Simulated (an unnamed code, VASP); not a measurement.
## GaAs in VASP and in the unnamed code

```
CELL_PARAMETERS angstrom
7.35179 0.00000 0.00000
0.00000 4.02061 0.00000
0.00000 0.00000 6.11362
ATOMIC_POSITIONS crystal
Ga 0.18989 0.75000 0.62009
Ga 0.68989 0.75000 0.87991
Ga 0.31011 0.25000 0.12009
Ga 0.81011 0.25000 0.37991
As 0.04083 0.75000 0.22893
As 0.54083 0.75000 0.27107
As 0.45917 0.25000 0.72893
As 0.95917 0.25000 0.77107
```

Change from the starting cell: species swapped into the TePb type (Pnma, No. 62).

Alike in both runs: task single point; functional PBE; k mesh 4 × 4 × 4; occupations gaussian, width 0.1 eV; no spin polarisation.

```csv
,VASP,unnamed code
version,VASP 6.6.1,unnamed code
potentials or method,"VASP PAW PBE potentials, release 64 (Ga_d, As)","scalar-relativistic, plane waves, PAW"
plane-wave cutoff (eV),520,420
valence electrons in the cell,72,112
```

```csv
,VASP,unnamed code,unnamed code less VASP
gap on the k mesh at the Fermi level (eV),none,none,-
pressure (GPa),-5.2,-5.3,-0.10
"traceless stress, the component that is largest in VASP (GPa)",2.77,2.77,-0.006
rms of the force components (eV/Å),0.251,0.251,+0.0002
```

Atom by atom the forces differ by 0.006 eV/Å (rms over components). A gap of «none» marks a metal or a gap that the smearing closes. The functional is the same, so the differences come from potentials, cutoffs and numerics. VASP's potentials hold 72 valence electrons a cell and the unnamed code's 112, so a difference there can come from the potentials and not from the codes.

The k mesh is coarse, so the values compare programs but aren't converged.

Time and hardware:

- unnamed code: 25 s of wall time on 1 thread of an Arm Neoverse V2, started by `dft run input.yaml --threads 1 --pin off --max-ram 2560MiB --backend cpu --events-out ev --progress --plain --runs-dir out`.

Each time is that of a single run on a shared host, so it is rough. A run may also have computed things that aren't shown. The unnamed code was a development build. These times show the scale of the cost.
